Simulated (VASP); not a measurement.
Set up this calculation in VASP 6.6.1, as the native input.

```
Task                   : single point
Functional             : r2SCAN
Potentials or basis    : VASP PAW PBE potentials, release 64 (Na_pv, I)
Cutoff                 : 520 eV
k mesh                 : 6 × 6 × 6
Occupations            : fermi-dirac, width 0.02 eV
Spin                   : no spin polarisation
Dipole correction      : no
Further INCAR settings : ALGO = Normal; EDIFF = 1e-06; NBANDS = 14
```

Crystal: NaI (rock salt type).

```
CELL_PARAMETERS angstrom
0.00000 3.26500 3.26500
3.26500 0.00000 3.26500
3.26500 3.26500 0.00000
ATOMIC_POSITIONS crystal
Na 0.00000 0.00000 0.00000
I 0.50000 0.50000 0.50000
```

One way to write it, as run:

POSCAR

```
NaI
1.0
    0.0000000000      3.2650000000      3.2650000000
    3.2650000000      0.0000000000      3.2650000000
    3.2650000000      3.2650000000      0.0000000000
Na I
1 1
Direct
    0.0000000000      0.0000000000      0.0000000000
    0.5000000000      0.5000000000      0.5000000000
```

INCAR.step1

```
PREC = Accurate
ENCUT = 520
ISMEAR = -1
SIGMA = 0.02
LREAL = F
LASPH = T
NELM = 100
NBANDS = 14
GGA = PE
ALGO = Normal
EDIFF = 1E-4
LWAVE = T
LCHARG = F
```

INCAR.step2

```
PREC = Accurate
ENCUT = 520
EDIFF = 1E-6
ISMEAR = -1
SIGMA = 0.02
LREAL = F
LASPH = T
NELM = 100
ALGO = Normal
ISIF = 2
LWAVE = F
LCHARG = T
METAGGA = R2SCAN
LMIXTAU = T
LELF = T
LVHAR = T
NBANDS = 14
ISTART = 1
```

KPOINTS

```
Automatic mesh
0
Gamma
  6 6 6
```

Potentials or basis: VASP PAW PBE potentials, release 64 (Na_pv, I).

Launch:

```console
$ cat potpaw_PBE.64/Na_pv/POTCAR potpaw_PBE.64/I/POTCAR > POTCAR
$ cp INCAR.step1 INCAR
$ mpirun -np 1 vasp_std > vasp.out
$ cp INCAR.step2 INCAR
$ mpirun -np 1 vasp_std > vasp.out
```

It gave:

```
Pressure               : -0.6 GPa
Band gap on the k mesh : 4.36 eV
```

Caveat: the PAW data sets were made with another functional, which shifts forces and pressure a little; spin-orbit coupling is left out, which moves the levels of the heavy elements.

Run time: 30 s on 1 thread of Intel(R) Xeon(R) 6975P-C (Granite Rapids), on a shared host, peak memory 0.21 GiB.
